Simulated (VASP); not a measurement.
# Sb (R-3m) in VASP: further runs

Runs on Sb. Level: LDA. Tasks: single point.

Everything below comes from runs of VASP 6.6.1. Logs are shortened: lines on timing, memory, paths and dates and some standing lists are left out, and cuts for length are marked.

**1. The cell of the first run**

It takes space group R-3m (No. 166, trigonal). Conventional cell: a = 4.299 Å, b = 4.299 Å, c = 10.987 Å, α = 90.00°, β = 90.00°, γ = 120.00°. Within 3.8 Å of Sb (site symmetry 3m) lie 6 Sb at 2.90 to 3.29 Å.

**2. Single point, LDA**

Contents of INCAR:

```
ALGO = Normal
EDIFF = 1E-6
ENCUT = 500
GGA_COMPAT = F
ISIF = 2
ISMEAR = -1
LASPH = T
LCHARG = F
LREAL = F
LWAVE = F
NBANDS = 12
NELM = 120
PREC = Accurate
SIGMA = 0.02
```

Contents of KPOINTS:

```
k-points
0
Gamma
  7 7 7
```

Contents of POSCAR:

```
Sb
1.0
    2.1496580711      1.2411056660      3.6624490988
   -2.1496580711      1.2411056660      3.6624490988
    0.0000000000     -2.4822113321      3.6624490988
Sb
2
Direct
    0.2351874620      0.2351874620      0.2351874620
    0.7648125380      0.7648125380      0.7648125380
```

Potentials or basis: VASP PAW LDA potentials, release 64 (Sb).

Run with:

```bash
> cat potpaw_LDA.64/Sb/POTCAR > POTCAR
> mpirun -np 1 vasp_std > vasp.out
```

OUTCAR:

```text
EDIFF = 1E-6
   ENCUT = 500
   ISIF = 2
   ISMEAR = -1
   LASPH = T
   LREAL = F
   NELM = 120
   PREC = Accurate

 ion  position               nearest neighbor table
   1  0.235  0.235  0.235-   2 2.90   2 2.90   2 2.90   2 3.29   2 3.29   2 3.29
   2  0.765  0.765  0.765-   1 2.90   1 2.90   1 2.90   1 3.29   1 3.29   1 3.29

  LATTYP: Found a trigonal (rhomboedric) cell.
 ALAT       =     4.4243537944
 COS(alpha) =     0.5278618753

  Lattice vectors:

 A1 = (   2.1496580711,   1.2411056660,   3.6624490988)
 A2 = (  -2.1496580711,   1.2411056660,   3.6624490988)
 A3 = (   0.0000000000,  -2.4822113321,   3.6624490988)

Analysis of symmetry for initial positions (statically):
=====================================================================
 Subroutine PRICEL returns:
 Original cell was already a primitive cell.

 Routine SETGRP: Setting up the symmetry group for a
 trigonal (rhombohedral) supercell.

 Subroutine GETGRP returns: Found 12 space group operations
 (whereof 12 operations were pure point group operations)
 out of a pool of 12 trial point group operations.

The static configuration has the point symmetry D_3d.

Analysis of symmetry for dynamics (positions and initial velocities):
=====================================================================
 Subroutine PRICEL returns:
 Original cell was already a primitive cell.

 Routine SETGRP: Setting up the symmetry group for a
 trigonal (rhombohedral) supercell.

 Subroutine GETGRP returns: Found 12 space group operations
 (whereof 12 operations were pure point group operations)
 out of a pool of 12 trial point group operations.

The dynamic configuration has the point symmetry D_3d.

 Subroutine INISYM returns: Found 12 space group operations
 (whereof 12 operations are pure point group operations),
 and found     1 'primitive' translations

----------------------------------------------------------------------------------------

                                     Primitive cell

  volume of cell :      58.6274

  direct lattice vectors                    reciprocal lattice vectors
     2.149658071  1.241105666  3.662449099     0.232595131  0.134288861  0.091013779
    -2.149658071  1.241105666  3.662449099    -0.232595131  0.134288861  0.091013779
     0.000000000 -2.482211332  3.662449099     0.000000000 -0.268577723  0.091013779

  length of vectors
     4.424353794  4.424353794  4.424353794     0.283579797  0.283579797  0.283579797

  position of ions in fractional coordinates (direct lattice)
     0.235187462  0.235187462  0.235187462
     0.764812538  0.764812538  0.764812538

  ion indices of the primitive-cell ions
   primitive index   ion index
                 1           1
                 2           2

----------------------------------------------------------------------------------------

 KPOINTS: k-points

Automatic generation of k-mesh.
 Grid dimensions read from file:
 generate k-points for:    7    7    7

 Generating k-lattice:

  Cartesian coordinates                     Fractional coordinates (reciprocal lattice)
     0.033227876  0.019184123  0.013001968     0.142857143 -0.000000000  0.000000000
    -0.033227876  0.019184123  0.013001968    -0.000000000  0.142857143  0.000000000
     0.000000000 -0.038368246  0.013001968     0.000000000  0.000000000  0.142857143

  Length of vectors
     0.040511400  0.040511400  0.040511400

  Shift w.r.t. Gamma in fractional coordinates (k-lattice)
     0.000000000  0.000000000  0.000000000

 Subroutine IBZKPT returns following result:
 ===========================================

 Found     44 irreducible k-points:

 Following reciprocal coordinates:
            Coordinates               Weight
  0.000000  0.000000  0.000000      1.000000
  0.142857 -0.000000 -0.000000      6.000000
  0.285714 -0.000000 -0.000000      6.000000
  0.428571  0.000000 -0.000000      6.000000
  0.142857  0.142857 -0.000000      6.000000
  0.285714  0.142857 -0.000000     12.000000
[... 16 lines left out ...]
  0.285714  0.285714  0.142857      6.000000
  0.428571  0.285714  0.142857     12.000000
 [... further k-points ...]
   k-points           NKPTS =     44   k-points in BZ     NKDIM =     44   number of bands    NBANDS=     12
   number of dos      NEDOS =    301   number of ions     NIONS =      2
   total plane-waves  NPLWV =  32768
   dimension x,y,z NGX =    32 NGY =   32 NGZ =   32
   dimension x,y,z NGXF=    64 NGYF=   64 NGZF=   64
   ions per type =               2
   NGX,Y,Z   is equivalent  to a cutoff of  12.02, 12.02, 12.02 a.u.
   NGXF,Y,Z  is equivalent  to a cutoff of  24.05, 24.05, 24.05 a.u.
 SYSTEM =  unknown system
   PREC   = accura    normal or accurate (medium, high low for compatibility)
   ISTART =      0    job   : 0-new  1-cont  2-samecut
   ICHARG =      2    charge: 1-file 2-atom 10-const
   ISPIN  =      1    spin polarized calculation?
   LNONCOLLINEAR =      F non collinear calculations
   LSORBIT =      F    spin-orbit coupling
   LASPH  =      T    aspherical Exc in radial PAW
   ENCUT  =  500.0 eV  36.75 Ry    6.06 a.u.   8.07  8.07  8.07*2*pi/ulx,y,z
   NELM   =    120;   NELMIN=  2; NELMDL= -5     # of ELM steps
   EDIFF  = 0.1E-05   stopping-criterion for ELM
   LREAL  =      F    real-space projection
   EDIFFG = 0.1E-04   stopping-criterion for IOM
   NSW    =      0    number of steps for IOM
   IBRION =     -1    ionic relax: 0-MD 1-quasi-New 2-CG
   NFREE  =      0    steps in history (QN), initial steepest desc. (CG)
   ISIF   =      2    stress and relaxation
   ISYM   =      2    0-nonsym 1-usesym 2-fastsym
   POTIM  = 0.5000    time-step for ionic-motion
   TEBEG  =    0.0;   TEEND  =   0.0 temperature during run
   PSTRESS=    0.0 pullay stress
   NELECT =      10.0000    total number of electrons
   NUPDOWN=      -1.0000    fix difference up-down
   EMIN   =  10.00;   EMAX   =-10.00  energy-range for DOS
   EFERMI =   0.00;   METHOD = LEGACY
   ISMEAR =    -1;   SIGMA  =   0.02  broadening in eV -4-tet -1-fermi 0-gaus
   EFERMI_NEDOS =   21; number of points for ismear=-14 and -15
   IALGO  =     38    algorithm
   IMIX   =      4    mixing-type and parameters
     AMIX     =   0.40;   BMIX     =  1.00
     AMIX_MAG =   1.60;   BMIX_MAG =  1.00
  volume/ion in A,a.u.               =      29.31       197.82
  Fermi-wavevector in a.u.,A,eV,Ry     =   0.907907  1.715695 11.215206  0.824294
  Thomas-Fermi vector in A             =   2.031770
   LORBIT       =      0    0 simple, 1 ext, 2 COOP (PROOUT), +10 PAW based schemes
   GGA     = CA    functional components
   LHFCALC =     F    Hartree Fock is set to
   AEXX    =    0.0000 exact exchange contribution
   IVDW    =     0    specifies the selected vdW correction
   LEPSILON=     F    determine dielectric tensor
   LRPA    =     F    only Hartree local field effects (RPA)
 non-spin polarized calculation
  energy-cutoff  :      500.00
  volume of cell :       58.63
 maximum number of plane-waves:      1501
   NGX = 17   NGY = 17   NGZ = 17

 number of electron      10.0000000 magnetization

 number of electron       9.9999999 magnetization

 Free energy of the ion-electron system (eV)
  ---------------------------------------------------
  ext. energy  EPLUGINS =         0.00000000
  ---------------------------------------------------
  free energy    TOTEN  =        -9.64706690 eV

  energy without entropy =       -9.64706295  energy(sigma->0) =       -9.64706493

 E-fermi :   7.4020     XC(G=0):  -9.8498

 val. band max:        7.2395015395   @ k =   0.2857   0.1429   0.1429
 cond. band min:       7.5670323080   @ k =   0.4286   0.0000  -0.0000
 fundamental gap:      0.3275307686
 Fermi energy:         7.4019936209

 k-point     1 :       0.0000    0.0000    0.0000
  band No.  band energies     occupation
      1      -5.4165      2.00000
      2       2.7907      2.00000
      3       5.5077      2.00000
      4       5.6195      2.00000
      5       5.6195      2.00000
      6       9.7518      0.00000
      7      10.2914      0.00000
      8      10.2914      0.00000
      9      12.4394      0.00000
     10      12.4394      0.00000
     11      12.6509      0.00000
     12      14.0050      0.00000

 k-point     2 :       0.1429   -0.0000   -0.0000
  band No.  band energies     occupation
      1      -5.1872      2.00000
      2       1.7847      2.00000
      3       5.5352      2.00000
      4       5.5944      2.00000
      5       6.0905      2.00000
      6       9.4621      0.00000
      7       9.7081      0.00000
      8       9.7204      0.00000
      9      11.9691      0.00000
     10      12.5155      0.00000
     11      12.6348      0.00000
     12      15.3555      0.00000

 k-point     3 :       0.2857   -0.0000   -0.0000
  band No.  band energies     occupation
      1      -4.5072      2.00000
      2      -0.0266      2.00000
      3       5.5828      2.00000
      4       5.6194      2.00000
      5       6.6060      2.00000
      6       8.4944      0.00000
      7       8.6465      0.00000
      8       8.6542      0.00000
      9      12.7157      0.00000
     10      13.4117      0.00000
     11      13.7691      0.00000
     12      17.7901      0.00000
[... 286 lines left out ...]
 k-point    23 :       0.2857    0.2857    0.1429
  band No.  band energies     occupation
      1      -4.6732      2.00000
      2       0.5341      2.00000
      3       4.7566      2.00000
      4       4.9042      2.00000
      5       6.5395      2.00000
      6       8.6351      0.00000
      7      10.0165      0.00000
      8      10.2357      0.00000
      9      11.6660      0.00000
     10      14.0937      0.00000
     11      14.5185      0.00000
     12      15.7458      0.00000

 k-point    24 :       0.4286    0.2857    0.1429
  band No.  band energies     occupation
      1      -4.0632      2.00000
      2      -0.2575      2.00000
      3       3.5340      2.00000
      4       4.5704      2.00000
      5       6.1290      2.00000
      6       8.9360      0.00000
      7      10.2196      0.00000
      8      10.8875      0.00000
      9      12.2226      0.00000
     10      14.7995      0.00000
     11      15.7683      0.00000
     12      16.3862      0.00000

 [... further k-points ...]

------------------------ aborting loop because EDIFF is reached ----------------------------------------

  FORCE on cell =-STRESS in cart. coord.  units (eV):
  Direction    XX          YY          ZZ          XY          YZ          ZX
  --------------------------------------------------------------------------------------
  -------------------------------------------------------------------------------------
  Total        0.1242148      0.1242148      0.0826901      0.0000000     -0.0000000      0.0000000
  in kB        3.3945570      3.3945570      2.2597645      0.0000000     -0.0000000      0.0000000
  external PRESSURE =       3.0162928 kB  Pullay stress =       0.0000000 kB

 VOLUME and BASIS-vectors are now :
 -----------------------------------------------------------------------------
  energy-cutoff  :      500.00
  volume of cell :       58.63
      direct lattice vectors                 reciprocal lattice vectors
     2.149658071  1.241105666  3.662449099     0.232595131  0.134288861  0.091013779
    -2.149658071  1.241105666  3.662449099    -0.232595131  0.134288861  0.091013779
     0.000000000 -2.482211332  3.662449099     0.000000000 -0.268577723  0.091013779

 POSITION                                       TOTAL-FORCE (eV/Angst)
 -----------------------------------------------------------------------------------
      0.00000     -0.00000      2.58409         0.000000     -0.000000      0.066372
      0.00000     -0.00000      8.40326         0.000000      0.000000     -0.066372
 -----------------------------------------------------------------------------------
    total drift:                               -0.000000     -0.000000      0.000000

  FREE ENERGIE OF THE ION-ELECTRON SYSTEM (eV)
  ---------------------------------------------------
  free  energy   TOTEN  =        -9.6470669041 eV

  energy  without entropy=       -9.6470629512  energy(sigma->0) =       -9.64706493
```

It took 18 s on 1 thread of Intel Xeon (Emerald Rapids), shared host; peak memory 0.16 GiB.

Results:

```
Free energy   : -9.6471 eV
Pressure      : 0.3 GPa
Largest force : 0.066 eV/Å
```

Forces on the atoms (eV/Å):
```
Sb   0.000  0.000  0.066
Sb   0.000  0.000 -0.066
```

Stress tensor (GPa, compression positive):
```
0.34 0.00 0.00
0.00 0.34 0.00
0.00 0.00 0.23
```

Caveat: spin-orbit coupling is left out, which moves the levels of the heavy elements.

**3. Single point, LDA**

This run uses another cell than the first one, of 29.61 Å³/atom.

Contents of INCAR:

```
SYSTEM = Sb
ALGO = Normal ; EDIFF = 1E-6
ENCUT = 500 ; GGA = CA
GGA_COMPAT = .FALSE. ; ISIF = 2
ISMEAR = -1 ; LASPH = .TRUE.
LCHARG = .FALSE. ; LREAL = .FALSE.
LWAVE = .FALSE. ; NBANDS = 12
NELM = 120 ; PREC = Accurate
SIGMA = 0.02
```

Contents of KPOINTS:

```
k-points
0
G
  7 7 7
  0 0 0
```

Contents of POSCAR:

```
Sb
1.0
    2.1567998448      1.2452289710      3.6746167932
   -2.1567998448      1.2452289710      3.6746167932
    0.0000000000     -2.4904579419      3.6746167932
Sb
2
Direct
    0.2351874620      0.2351874620      0.2351874620
    0.7648125380      0.7648125380      0.7648125380
```

Potentials or basis: VASP PAW LDA potentials, release 64 (Sb).

Run with:

```bash
> cat potpaw_LDA.64/Sb/POTCAR > POTCAR
> mpirun -np 1 vasp_std > vasp.out
```

OUTCAR:

```text
SYSTEM = Sb
   EDIFF = 1E-6
   ENCUT = 500
   GGA = CA
   ISIF = 2
   ISMEAR = -1
   LASPH = .TRUE.
   LREAL = .FALSE.
   NELM = 120
   PREC = Accurate

 ion  position               nearest neighbor table
   1  0.235  0.235  0.235-   2 2.91   2 2.91   2 2.91   2 3.30   2 3.30   2 3.30
   2  0.765  0.765  0.765-   1 2.91   1 2.91   1 2.91   1 3.30   1 3.30   1 3.30

  LATTYP: Found a trigonal (rhomboedric) cell.
 ALAT       =     4.4390527523
 COS(alpha) =     0.5278618753

  Lattice vectors:

 A1 = (   2.1567998448,   1.2452289710,   3.6746167932)
 A2 = (  -2.1567998448,   1.2452289710,   3.6746167932)
 A3 = (   0.0000000000,  -2.4904579419,   3.6746167932)

Analysis of symmetry for initial positions (statically):
=====================================================================
 Subroutine PRICEL returns:
 Original cell was already a primitive cell.

 Routine SETGRP: Setting up the symmetry group for a
 trigonal (rhombohedral) supercell.

 Subroutine GETGRP returns: Found 12 space group operations
 (whereof 12 operations were pure point group operations)
 out of a pool of 12 trial point group operations.

The static configuration has the point symmetry D_3d.

Analysis of symmetry for dynamics (positions and initial velocities):
=====================================================================
 Subroutine PRICEL returns:
 Original cell was already a primitive cell.

 Routine SETGRP: Setting up the symmetry group for a
 trigonal (rhombohedral) supercell.

 Subroutine GETGRP returns: Found 12 space group operations
 (whereof 12 operations were pure point group operations)
 out of a pool of 12 trial point group operations.

The dynamic configuration has the point symmetry D_3d.

 Subroutine INISYM returns: Found 12 space group operations
 (whereof 12 operations are pure point group operations),
 and found     1 'primitive' translations

----------------------------------------------------------------------------------------
[... 121 lines left out ...]
   IVDW    =     0    specifies the selected vdW correction
   LEPSILON=     F    determine dielectric tensor
   LRPA    =     F    only Hartree local field effects (RPA)
 non-spin polarized calculation
  energy-cutoff  :      500.00
  volume of cell :       59.21
 maximum number of plane-waves:      1522
   NGX = 17   NGY = 17   NGZ = 17

 number of electron      10.0000000 magnetization

 number of electron       9.9999999 magnetization

 Free energy of the ion-electron system (eV)
  ---------------------------------------------------
  ext. energy  EPLUGINS =         0.00000000
  ---------------------------------------------------
  free energy    TOTEN  =        -9.64700193 eV

  energy without entropy =       -9.64699956  energy(sigma->0) =       -9.64700075

 E-fermi :   7.2636     XC(G=0):  -9.8082

 val. band max:        7.0886109231   @ k =   0.2857   0.1429   0.1429
 cond. band min:       7.4391964428   @ k =   0.4286   0.0000   0.0000
 fundamental gap:      0.3505855197
 Fermi energy:         7.2635670850

 k-point     1 :       0.0000    0.0000    0.0000
  band No.  band energies     occupation
      1      -5.4664      2.00000
      2       2.6047      2.00000
      3       5.4017      2.00000
      4       5.5099      2.00000
      5       5.5099      2.00000
      6       9.6143      0.00000
      7      10.1442      0.00000
      8      10.1442      0.00000
      9      12.3186      0.00000
     10      12.3186      0.00000
     11      12.5228      0.00000
     12      13.9008      0.00000
[... 331 lines left out ...]
 k-point    24 :       0.4286    0.2857    0.1429
  band No.  band energies     occupation
      1      -4.1289      2.00000
      2      -0.3757      2.00000
      3       3.4525      2.00000
      4       4.4736      2.00000
      5       6.0104      2.00000
      6       8.7931      0.00000
      7      10.0521      0.00000
      8      10.7619      0.00000
      9      12.0660      0.00000
     10      14.6639      0.00000
     11      15.6171      0.00000
     12      16.2365      0.00000

 [... further k-points ...]

------------------------ aborting loop because EDIFF is reached ----------------------------------------

  FORCE on cell =-STRESS in cart. coord.  units (eV):
  Direction    XX          YY          ZZ          XY          YZ          ZX
  --------------------------------------------------------------------------------------
  -------------------------------------------------------------------------------------
  Total       -0.1198640     -0.1198640     -0.1271480      0.0000000     -0.0000000      0.0000000
  in kB       -3.2432252     -3.2432252     -3.4403119      0.0000000     -0.0000000      0.0000000
  external PRESSURE =      -3.3089208 kB  Pullay stress =       0.0000000 kB

 VOLUME and BASIS-vectors are now :
 -----------------------------------------------------------------------------
  energy-cutoff  :      500.00
  volume of cell :       59.21
      direct lattice vectors                 reciprocal lattice vectors
     2.156799845  1.245228971  3.674616793     0.231824942  0.133844193  0.090712407
    -2.156799845  1.245228971  3.674616793    -0.231824942  0.133844193  0.090712407
     0.000000000 -2.490457942  3.674616793     0.000000000 -0.267688386  0.090712407

 POSITION                                       TOTAL-FORCE (eV/Angst)
 -----------------------------------------------------------------------------------
      0.00000      0.00000      2.59267         0.000000      0.000000      0.021182
      0.00000      0.00000      8.43118         0.000000     -0.000000     -0.021182
 -----------------------------------------------------------------------------------
    total drift:                               -0.000000     -0.000000      0.000000

  FREE ENERGIE OF THE ION-ELECTRON SYSTEM (eV)
  ---------------------------------------------------
  free  energy   TOTEN  =        -9.6470019276 eV

  energy  without entropy=       -9.6469995648  energy(sigma->0) =       -9.64700075
```

stdout:

```text
POSCAR found type information on POSCAR Sb
 POSCAR found :  1 types and       2 ions
 scaLAPACK will be used
 LDA part: xc-table for (Slater(with rela. corr.)+CA(PZ))
 , standard interpolation
 POSCAR, INCAR and KPOINTS ok, starting setup
 FFT: planning ... GRIDC
 FFT: planning ... GRID_SOFT
 FFT: planning ... GRID
 WAVECAR not read
 entering main loop
```

Wall time 8.8 s (1 thread of Intel Xeon 8481C, shared host); peak memory 0.16 GiB.

What came out:

```yaml
Free_energy: -9.6470 eV
Pressure: -0.3 GPa
Largest_force: 0.021 eV/Å
```

Forces on the atoms (eV/Å):
```
Sb   0.000  0.000  0.021
Sb   0.000  0.000 -0.021
```

Caveat: spin-orbit coupling is left out, which moves the levels of the heavy elements.
